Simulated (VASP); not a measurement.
Write the native input for VASP 6.6.1 that does the following.

| Property | Result |
| --- | --- |
| Task | single point |
| Functional | PBEsol |
| Potentials or basis | VASP PAW PBE potentials, release 64 (Mg, Ni, H) |
| Cutoff | 520 eV |
| k mesh | 14 × 14 × 14 |
| Occupations | gaussian, width 0.1 eV |
| Spin | no spin polarisation |
| Dipole correction | no |
| Further INCAR settings | ALGO = Normal; EDIFF = 1e-06; NBANDS = 14 |

The structure of MgNiH lies in POSCAR:

```
MgNiH
1.0
    3.0667272411      0.0000000000      0.0000000000
    0.0000000000      3.0667272411      0.0000000000
    0.1928428670      0.0000000000      3.2140477833
Mg Ni H
1 1 1
Direct
    0.0000000000      0.0000000000      0.0000000000
    0.5000000000      0.5000000000      0.5000000000
    0.5000000000      0.5000000000      0.0000000000
```

This cell differs from its parent crystal: shear of c along a, cell held: +6.0 %.

The input as run:

INCAR

```
SYSTEM = MgNiH
PREC = Accurate
ENCUT = 520
EDIFF = 1E-6
ISMEAR = 0
SIGMA = 0.1
LREAL = .FALSE.
LASPH = .TRUE.
NELM = 80
ALGO = Normal
ISIF = 2
LWAVE = .FALSE.
LCHARG = .FALSE.
GGA = PS
NBANDS = 14
```

KPOINTS

```
regular mesh
0
G
  14 14 14
  0 0 0
```

Potentials or basis: VASP PAW PBE potentials, release 64 (Mg, Ni, H).

Command:

```sh
$ cat potpaw_PBE.64/Mg/POTCAR potpaw_PBE.64/Ni/POTCAR potpaw_PBE.64/H/POTCAR > POTCAR
$ mpirun -np 1 vasp_std > vasp.out
```

It gave:

- Pressure: 0.1 GPa

Caveat: the cell differs from its parent crystal (shear of c along a, cell held: +6.0 %); the PAW data sets were made with another functional, which shifts forces and pressure a little.

It took 4.2 min on 1 thread of Intel(R) Xeon(R) Platinum 8375C CPU @ 2.90GHz (Ice Lake), on a shared host, peak memory 0.49 GiB.
